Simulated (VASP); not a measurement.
# MgO (Immm) in VASP: single point with r2SCAN

Aim: the single point of MgO with r2SCAN.

Everything below comes from runs of VASP 6.6.1. Logs are shortened: lines on timing, memory, paths and dates and some standing lists are left out, and cuts for length are marked.

## 1. The cell of the first run

Symmetry: Immm, No. 71, orthorhombic system. Conventional cell: a = 2.949 Å, b = 2.997 Å, c = 4.204 Å, α = 90.00°, β = 90.00°, γ = 90.00°. Within 2.8 Å of Mg (site symmetry mmm) lie 6 O at 2.10 Å. O (site symmetry mmm) has 6 Mg at 2.10 Å within 2.8 Å.

## 2. Single point, r2SCAN (shear xy strain +1.6%)

The input, POSCAR:

```
MgO
1.0
    0.0171326694      2.1021680256      2.1021680256
    2.1021680256      0.0171326694      2.1021680256
    2.1193006950      2.1193006950      0.0000000000
Mg O
1 1
Direct
    0.0000000000      0.0000000000      0.0000000000
    0.5000000000      0.5000000000      0.5000000000
```

The input, INCAR.step1:

```
PREC = Accurate ; ENCUT = 920
ISMEAR = 0 ; SIGMA = 0.01
LREAL = False ; LASPH = True
NELM = 120 ; NBANDS = 15
GGA = PE ; ALGO = Normal
EDIFF = 1E-5 ; LWAVE = True
LCHARG = False ; GGA_COMPAT = False
```

The input, INCAR.step2:

```
PREC = Accurate ; ENCUT = 920
EDIFF = 1E-6 ; ISMEAR = 0
SIGMA = 0.01 ; LREAL = False
LASPH = True ; NELM = 120
ALGO = Normal ; ISIF = 2
LWAVE = False ; LCHARG = False
METAGGA = R2SCAN ; LMIXTAU = True
NBANDS = 15 ; ISTART = 1
GGA_COMPAT = False
```

The input, KPOINTS:

```
Automatic mesh
0
Gamma
  10 10 10
```

Potentials or basis: VASP PAW PBE potentials, release 64 (Mg_sv, O).

Launch:

```console
$ cat potpaw_PBE.64/Mg_sv/POTCAR potpaw_PBE.64/O/POTCAR > POTCAR
$ cp INCAR.step1 INCAR
$ mpirun -np 1 vasp_std > vasp.out
$ cp INCAR.step2 INCAR
$ mpirun -np 1 vasp_std > vasp.out
```

OUTCAR:

```text
PREC = Accurate
   ENCUT = 920
   EDIFF = 1E-6
   ISMEAR = 0
   LREAL = False
   LASPH = True
   NELM = 120
   ISIF = 2
   METAGGA = R2SCAN
   ISTART = 1

 ion  position               nearest neighbor table
   1  0.000  0.000  0.000-   2 2.10   2 2.10   2 2.10   2 2.10   2 2.10   2 2.10
   2  0.500  0.500  0.500-   1 2.10   1 2.10   1 2.10   1 2.10   1 2.10   1 2.10

  LATTYP: Found a body centered orthorhombic cell.
 ALAT       =     2.9486852788
 B/A-ratio  =     1.0164339366
 C/A-ratio  =     1.4258341104

  Lattice vectors:

 A1 = (   2.1021680256,   0.0171326694,  -2.1021680256)
 A2 = (  -2.1021680256,  -0.0171326694,  -2.1021680256)
 A3 = (   0.0171326694,   2.1021680256,   2.1021680256)

Analysis of symmetry for initial positions (statically):
=====================================================================
 Subroutine PRICEL returns:
 Original cell was already a primitive cell.

 Routine SETGRP: Setting up the symmetry group for a
 body centered orthorhombic supercell.

 Subroutine GETGRP returns: Found  8 space group operations
 (whereof  8 operations were pure point group operations)
 out of a pool of  8 trial point group operations.

The static configuration has the point symmetry D_2h.

Analysis of symmetry for dynamics (positions and initial velocities):
=====================================================================
 Subroutine PRICEL returns:
 Original cell was already a primitive cell.

 Routine SETGRP: Setting up the symmetry group for a
 body centered orthorhombic supercell.

 Subroutine GETGRP returns: Found  8 space group operations
 (whereof  8 operations were pure point group operations)
 out of a pool of  8 trial point group operations.

The dynamic configuration has the point symmetry D_2h.

 Subroutine INISYM returns: Found  8 space group operations
 (whereof  8 operations are pure point group operations),
 and found     1 'primitive' translations

----------------------------------------------------------------------------------------

                                     Primitive cell

  volume of cell :      18.5782

  direct lattice vectors                    reciprocal lattice vectors
     0.017132669  2.102168026  2.102168026    -0.239804087  0.239804087  0.237849684
     2.102168026  0.017132669  2.102168026     0.239804087 -0.239804087  0.237849684
     2.119300695  2.119300695  0.000000000     0.235926880  0.235926880 -0.237849684

  length of vectors
     2.972963899  2.972963899  2.997143786     0.414227561  0.414227561  0.409750482

  position of ions in fractional coordinates (direct lattice)
     0.000000000  0.000000000  0.000000000
     0.500000000  0.500000000  0.500000000

  ion indices of the primitive-cell ions
   primitive index   ion index
                 1           1
                 2           2

----------------------------------------------------------------------------------------

 KPOINTS: Automatic mesh

Automatic generation of k-mesh.
 Grid dimensions read from file:
 generate k-points for:   10   10   10

 Generating k-lattice:

  Cartesian coordinates                     Fractional coordinates (reciprocal lattice)
    -0.023980409  0.023980409  0.023784968     0.100000000  0.000000000  0.000000000
     0.023980409 -0.023980409  0.023784968     0.000000000  0.100000000  0.000000000
     0.023592688  0.023592688 -0.023784968    -0.000000000 -0.000000000  0.100000000

  Length of vectors
     0.041422756  0.041422756  0.040975048

  Shift w.r.t. Gamma in fractional coordinates (k-lattice)
     0.000000000  0.000000000  0.000000000

 Subroutine IBZKPT returns following result:
 ===========================================

 Found    171 irreducible k-points:

 Following reciprocal coordinates:
            Coordinates               Weight
  0.000000  0.000000  0.000000      1.000000
  0.100000  0.000000  0.000000      4.000000
  0.200000  0.000000  0.000000      4.000000
  0.300000  0.000000  0.000000      4.000000
  0.400000  0.000000  0.000000      4.000000
  0.500000  0.000000  0.000000      2.000000
[... 16 lines left out ...]
  0.300000  0.300000  0.000000      2.000000
  0.400000  0.300000  0.000000      4.000000
 [... further k-points ...]
   k-points           NKPTS =    171   k-points in BZ     NKDIM =    171   number of bands    NBANDS=     15
   number of dos      NEDOS =    301   number of ions     NIONS =      2
   total plane-waves  NPLWV =  27000
   dimension x,y,z NGX =    30 NGY =   30 NGZ =   30
   dimension x,y,z NGXF=    60 NGYF=   60 NGZF=   60
   ions per type =               1   1
   NGX,Y,Z   is equivalent  to a cutoff of  16.78, 16.78, 16.64 a.u.
   NGXF,Y,Z  is equivalent  to a cutoff of  33.55, 33.55, 33.28 a.u.
 SYSTEM =  unknown system
   PREC   = accura    normal or accurate (medium, high low for compatibility)
   ISTART =      1    job   : 0-new  1-cont  2-samecut
   ICHARG =      0    charge: 1-file 2-atom 10-const
   ISPIN  =      1    spin polarized calculation?
   LNONCOLLINEAR =      F non collinear calculations
   LSORBIT =      F    spin-orbit coupling
   LASPH  =      T    aspherical Exc in radial PAW
   ENCUT  =  920.0 eV  67.62 Ry    8.22 a.u.   7.35  7.35  7.41*2*pi/ulx,y,z
   NELM   =    120;   NELMIN=  2; NELMDL=  0     # of ELM steps
   EDIFF  = 0.1E-05   stopping-criterion for ELM
   LREAL  =      F    real-space projection
   EDIFFG = 0.1E-04   stopping-criterion for IOM
   NSW    =      0    number of steps for IOM
   IBRION =     -1    ionic relax: 0-MD 1-quasi-New 2-CG
   NFREE  =      0    steps in history (QN), initial steepest desc. (CG)
   ISIF   =      2    stress and relaxation
   ISYM   =      2    0-nonsym 1-usesym 2-fastsym
   POTIM  = 0.5000    time-step for ionic-motion
   TEBEG  =    0.0;   TEEND  =   0.0 temperature during run
   PSTRESS=    0.0 pullay stress
   NELECT =      16.0000    total number of electrons
   NUPDOWN=      -1.0000    fix difference up-down
   EMIN   =  10.00;   EMAX   =-10.00  energy-range for DOS
   EFERMI =   0.00;   METHOD = LEGACY
   ISMEAR =     0;   SIGMA  =   0.01  broadening in eV -4-tet -1-fermi 0-gaus
   EFERMI_NEDOS =   21; number of points for ismear=-14 and -15
   IALGO  =     38    algorithm
   IMIX   =      4    mixing-type and parameters
     AMIX     =   0.40;   BMIX     =  1.00
     AMIX_MAG =   1.60;   BMIX_MAG =  1.00
  volume/ion in A,a.u.               =       9.29        62.69
  Fermi-wavevector in a.u.,A,eV,Ry     =   1.557568  2.943377 33.007980  2.426018
  Thomas-Fermi vector in A             =   2.661199
   LORBIT       =      0    0 simple, 1 ext, 2 COOP (PROOUT), +10 PAW based schemes
   METAGGA = R2SCAN    functional components
   LHFCALC =     F    Hartree Fock is set to
   AEXX    =    0.0000 exact exchange contribution
   IVDW    =     0    specifies the selected vdW correction
   LEPSILON=     F    determine dielectric tensor
   LRPA    =     F    only Hartree local field effects (RPA)
 non-spin polarized calculation
 Gauss-broadening in eV      SIGMA  =   0.01
  energy-cutoff  :      920.00
  volume of cell :       18.58
 maximum number of plane-waves:      1215
 NGX is ok and might be reduce to    30

 number of electron      15.9999998 magnetization

 Free energy of the ion-electron system (eV)
  ---------------------------------------------------
  ext. energy  EPLUGINS =         0.00000000
  ---------------------------------------------------
  free energy    TOTEN  =       -16.15238084 eV

  energy without entropy =      -16.15238084  energy(sigma->0) =      -16.15238084

 E-fermi :   2.6515     XC(G=0): -12.0722

 val. band max:        2.6085938331   @ k =   0.0000   0.0000   0.0000
 cond. band min:       8.2439986774   @ k =   0.0000   0.0000   0.0000
 fundamental gap:      5.6354048443
 Fermi energy:         2.6514931379

 k-point     1 :       0.0000    0.0000    0.0000
  band No.  band energies     occupation
      1     -72.4070      2.00000
      2     -37.4966      2.00000
      3     -37.4929      2.00000
      4     -37.4895      2.00000
      5     -15.6701      2.00000
      6       2.4841      2.00000
      7       2.5446      2.00000
      8       2.6086      2.00000
      9       8.2440      0.00000
     10      19.1973      0.00000
     11      19.4447      0.00000
     12      19.6874      0.00000
     13      23.5576      0.00000
     14      25.4013      0.00000
     15      25.4060      0.00000

 k-point     2 :       0.1000    0.0000    0.0000
  band No.  band energies     occupation
      1     -72.4062      2.00000
      2     -37.5043      2.00000
      3     -37.4947      2.00000
      4     -37.4903      2.00000
      5     -15.5606      2.00000
      6       1.9576      2.00000
      7       2.4131      2.00000
      8       2.4942      2.00000
      9       8.8566      0.00000
     10      18.2917      0.00000
     11      19.4591      0.00000
     12      19.7814      0.00000
     13      24.6619      0.00000
     14      24.7260      0.00000
     15      25.3070      0.00000

 k-point     3 :       0.2000    0.0000    0.0000
  band No.  band energies     occupation
      1     -72.4039      2.00000
      2     -37.5265      2.00000
      3     -37.4972      2.00000
      4     -37.4923      2.00000
      5     -15.2610      2.00000
      6       0.6392      2.00000
      7       2.2330      2.00000
      8       2.3086      2.00000
      9      10.0611      0.00000
     10      16.7481      0.00000
     11      20.0117      0.00000
     12      20.2807      0.00000
     13      23.9090      0.00000
     14      24.0926      0.00000
     15      26.4390      0.00000

 k-point     4 :       0.3000    0.0000    0.0000
  band No.  band energies     occupation
      1     -72.4012      2.00000
      2     -37.5538      2.00000
      3     -37.5001      2.00000
      4     -37.4948      2.00000
      5     -14.8598      2.00000
      6      -0.7028      2.00000
      7       2.0212      2.00000
      8       2.0914      2.00000
      9      10.9951      0.00000
     10      16.1169      0.00000
     11      20.2120      0.00000
     12      20.4045      0.00000
     13      24.3253      0.00000
     14      24.6305      0.00000
     15      25.8646      0.00000
[... 307 lines left out ...]
 k-point    22 :      -0.2000    0.2000    0.0000
  band No.  band energies     occupation
      1     -72.4002      2.00000
      2     -37.5516      2.00000
      3     -37.5140      2.00000
      4     -37.4938      2.00000
      5     -14.7420      2.00000
      6      -0.5313      2.00000
      7       1.2296      2.00000
      8       2.0172      2.00000
      9      12.0007      0.00000
     10      15.5230      0.00000
     11      18.9477      0.00000
     12      21.5522      0.00000
     13      22.0170      0.00000
     14      25.5655      0.00000
     15      29.0374      0.00000

 k-point    23 :       0.3000    0.3000    0.0000
  band No.  band energies     occupation
      1     -72.3997      2.00000
      2     -37.5426      2.00000
      3     -37.5147      2.00000
      4     -37.5085      2.00000
      5     -14.6877      2.00000
      6      -0.6027      2.00000
      7       1.5032      2.00000
      8       1.6821      2.00000
      9      12.4738      0.00000
     10      13.9587      0.00000
     11      18.3156      0.00000
     12      21.6894      0.00000
     13      22.0677      0.00000
     14      28.1635      0.00000
     15      31.7162      0.00000

 k-point    24 :       0.4000    0.3000    0.0000
  band No.  band energies     occupation
      1     -72.3980      2.00000
      2     -37.5533      2.00000
      3     -37.5202      2.00000
      4     -37.5116      2.00000
      5     -14.4478      2.00000
      6      -1.0268      2.00000
      7       1.3048      2.00000
      8       1.3490      2.00000
      9      13.0887      0.00000
     10      13.8744      0.00000
     11      17.4548      0.00000
     12      21.9923      0.00000
     13      22.5671      0.00000
     14      28.9368      0.00000
     15      31.2254      0.00000

 [... further k-points ...]

------------------------ aborting loop because EDIFF is reached ----------------------------------------

  FORCE on cell =-STRESS in cart. coord.  units (eV):
  Direction    XX          YY          ZZ          XY          YZ          ZX
  --------------------------------------------------------------------------------------
  -------------------------------------------------------------------------------------
  Total        0.0607533      0.0607533      0.0547328     -0.2881136      0.0000000      0.0000000
  in kB        5.2393447      5.2393447      4.7201417    -24.8468224      0.0000000      0.0000000
  external PRESSURE =       5.0662770 kB  Pullay stress =       0.0000000 kB

 VOLUME and BASIS-vectors are now :
 -----------------------------------------------------------------------------
  energy-cutoff  :      920.00
  volume of cell :       18.58
      direct lattice vectors                 reciprocal lattice vectors
     0.017132669  2.102168026  2.102168026    -0.239804087  0.239804087  0.237849684
     2.102168026  0.017132669  2.102168026     0.239804087 -0.239804087  0.237849684
     2.119300695  2.119300695  0.000000000     0.235926880  0.235926880 -0.237849684

 POSITION                                       TOTAL-FORCE (eV/Angst)
 -----------------------------------------------------------------------------------
      0.00000      0.00000      0.00000        -0.000000      0.000000     -0.000000
      2.11930      2.11930      2.10217         0.000000      0.000000      0.000000
 -----------------------------------------------------------------------------------
    total drift:                                0.000000      0.000000      0.000000

  FREE ENERGIE OF THE ION-ELECTRON SYSTEM (eV)
  ---------------------------------------------------
  free  energy   TOTEN  =       -16.1523808353 eV

  energy  without entropy=      -16.1523808353  energy(sigma->0) =      -16.15238084
```

Run time: 3.5 min. Hardware: 1 thread of Intel Xeon 6975P-C (Granite Rapids), shared host; peak memory 0.25 GiB.

What came out:

```
Free energy            : -16.1524 eV
Pressure               : 0.5 GPa
Band gap on the k mesh : 5.64 eV
```

Levels at points of the mesh, in eV from the valence-band top:
```csv
k point,band 5,band 6,band 7,band 8,band 9,band 10,band 11,band 12
"(0.00, 0.00, 0.00)",-18.28,-0.12,-0.06,0.00,5.64,16.59,16.84,17.08
"(0.50, 0.00, 0.00)",-16.97,-4.66,-0.81,-0.75,8.75,13.94,17.31,17.47
"(0.50, 0.50, 0.00)",-16.78,-4.16,-1.54,-1.34,9.96,11.19,14.31,20.31
"(0.00, 0.00, 0.50)",-17.01,-4.71,-0.74,-0.67,8.86,13.75,17.55,17.71
"(0.50, 0.00, 0.50)",-16.78,-4.16,-1.44,-1.44,9.99,11.15,14.31,20.48
```

Caveat: the cell differs from its parent crystal (shear xy strain +1.6%); the PAW data sets were made with another functional, which shifts forces and pressure a little.
